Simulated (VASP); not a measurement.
## Si8O15 (a cell with a defect) (vacancy hop of O): single point with PBE

Si8O15 (a cell with a defect) (vacancy hop of O):

```
CELL_PARAMETERS angstrom
0.00000 5.08139 7.09441
5.08139 0.00000 7.09441
5.08139 5.08139 0.00000
ATOMIC_POSITIONS crystal
Si 0.24236 0.25961 0.45940
Si 0.76555 0.74531 0.93595
Si 0.06478 0.67498 0.13976
Si 0.58204 0.16817 0.61689
Si 0.38479 0.90016 0.28498
Si 0.93961 0.31807 0.87501
Si 0.99040 0.00735 0.29706
Si 0.50554 0.43027 0.88088
O 0.11061 0.20916 0.67886
O 0.59389 0.73885 0.15411
O 0.47848 0.34016 0.75720
O 0.96722 0.85936 0.24898
O 0.41386 0.26674 0.48390
O 0.92167 0.75813 0.98463
O 0.20741 0.86678 0.38765
O 0.72347 0.35458 0.88634
O 0.02734 0.15978 0.08703
O 0.37475 0.06646 0.33443
O 0.88781 0.54037 0.84703
O 0.30358 0.60552 0.00209
O 0.79304 0.14104 0.46639
O 0.09090 0.47103 0.31023
O 0.62382 0.95464 0.77755
```

- Program: VASP 6.6.1
- Task: single point
- Functional: PBE
- Potentials or basis: VASP PAW PBE potentials, release 64 (Si, O)
- Cutoff: 520 eV
- k mesh: 1 × 1 × 1
- Occupations: fermi-dirac, width 0.01 eV
- Spin: no spin polarisation

| Item | Value |
| --- | --- |
| Largest force | 0.058 eV/Å |

Forces in eV/Å, atoms in the order of the input:
```
Si  -0.040 -0.004 -0.004
Si  -0.017 -0.008 -0.008
Si   0.018 -0.021  0.021
Si   0.043 -0.023  0.011
Si  -0.006  0.015  0.007
Si  -0.013 -0.015 -0.022
Si   0.020  0.021  0.000
Si  -0.007  0.004  0.027
O   -0.001 -0.002  0.007
O   -0.040  0.007  0.030
O   -0.048 -0.002 -0.019
O   -0.009  0.006  0.010
O   -0.003  0.004 -0.009
O   -0.002  0.004 -0.011
O    0.007 -0.022 -0.040
O   -0.004  0.033  0.038
O    0.000  0.002 -0.009
O    0.049 -0.001  0.015
O    0.007  0.003 -0.011
O    0.044 -0.016 -0.034
O   -0.001  0.002 -0.011
O   -0.006  0.004  0.007
O    0.007  0.008  0.007
```

Levels at points of the mesh, in eV from the Fermi level:
```
           k point  band 56  band 57  band 58  band 59  band 60  band 61  band 62  band 63  band 64  band 65
(0.00, 0.00, 0.00)    -0.88    -0.84    -0.58    -0.49    -0.27     3.91     5.31     5.45     6.04     7.37
```

It took 73 s on 1 thread of Intel(R) Xeon(R) Platinum 8488C (Sapphire Rapids) (shared host), peak memory 0.53 GiB.

Caveat: the k points lie up to 0.98 Å⁻¹ apart; the cell carries a net charge on a neutralising background, which shifts energy and pressure; the cell is charged against a uniform background, so pressure and absolute levels hang on convention.
